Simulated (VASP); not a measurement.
**Cu: relaxation of the atoms with PBEsol**

The system is Cu, a slab with vacuum.

```
Cu
1.0
     5.10531    0.00000    0.00000
     2.55266    4.42133    0.00000
     0.00000    0.00000   15.16847
Cu
12
Direct
  0.16667 0.16667 0.06593
  0.66667 0.16667 0.06593
  0.16667 0.66667 0.06593
  0.66667 0.66667 0.06593
  0.83333 0.33333 0.20333
  0.33333 0.33333 0.20333
  0.83333 0.83333 0.20333
  0.33333 0.83333 0.20333
  0.00000 0.00000 0.34074
  0.50000 0.00000 0.34074
  0.00000 0.50000 0.34074
  0.50000 0.50000 0.34074
```

| Property | Result |
| --- | --- |
| Program | VASP 6.6.1 |
| Task | relaxation of the atoms |
| Functional | PBEsol |
| Potentials or basis | VASP PAW PBE potentials, release 64 (Cu) |
| Cutoff | 520 eV |
| k mesh | 2 × 2 × 1 |
| Occupations | fermi-dirac, width 0.15 eV |
| Spin | no spin polarisation |
| Dipole correction | no |
| Atoms held fixed (from 0) | [0, 1, 2, 3] |
| Further INCAR settings | ALGO = Normal; EDIFF = 1e-06; IBRION = 2; EDIFFG = -0.08; NSW = 45 |

```
Energy gained by relaxing : 11.1 meV/atom
Ionic steps               : 9
```

Step by step:
```
step  energy change (eV)  largest force on free atoms (eV/Å)  pressure (GPa)
   1              0.0000                              0.3140           -3.55
   2             -0.0178                              0.2693           -3.42
   3             -0.0532                              0.2272           -2.99
   4             -0.0222                              0.6894           -1.89
   5             -0.0597                              0.3357           -2.74
   6             -0.0766                              0.2973           -2.63
   7             -0.1153                              0.1667           -2.21
   8             -0.1240                              0.1650           -1.25
   9             -0.1328                              0.0184           -1.69
```

Final structure:
```
Cu
1.0
     5.10531    0.00000    0.00000
     2.55266    4.42133    0.00000
     0.00000    0.00000   15.16847
Cu
12
Cartesian
  1.2763 0.7369 1.0000
  3.8290 0.7369 1.0000
  2.5527 2.9476 1.0000
  5.1053 2.9476 1.0000
  5.1053 1.4738 2.9916
  2.5527 1.4738 2.9916
  6.3816 3.6844 2.9916
  3.8290 3.6844 2.9916
  0.0000 0.0000 4.9841
  2.5527 0.0000 4.9841
  1.2763 2.2107 4.9841
  3.8290 2.2107 4.9841
```

Levels at points of the mesh, in eV from the Fermi level:
```
           k point  band 64  band 65  band 66  band 67  band 68  band 69
(0.00, 0.00, 0.00)    -0.21    -0.21    -0.21    -0.15     0.94     0.94
(0.50, 0.00, 0.00)    -1.67    -0.21    -0.21     0.24     0.24     0.92
```

It took 18 min on 1 thread of Intel Xeon 8481C, with other jobs on the host, peak memory 0.47 GiB.

Caveat: the k points lie up to 0.71 Å⁻¹ apart; there is no dipole correction, which matters where the two faces differ; the PAW data sets were made with another functional, which shifts forces and pressure a little.
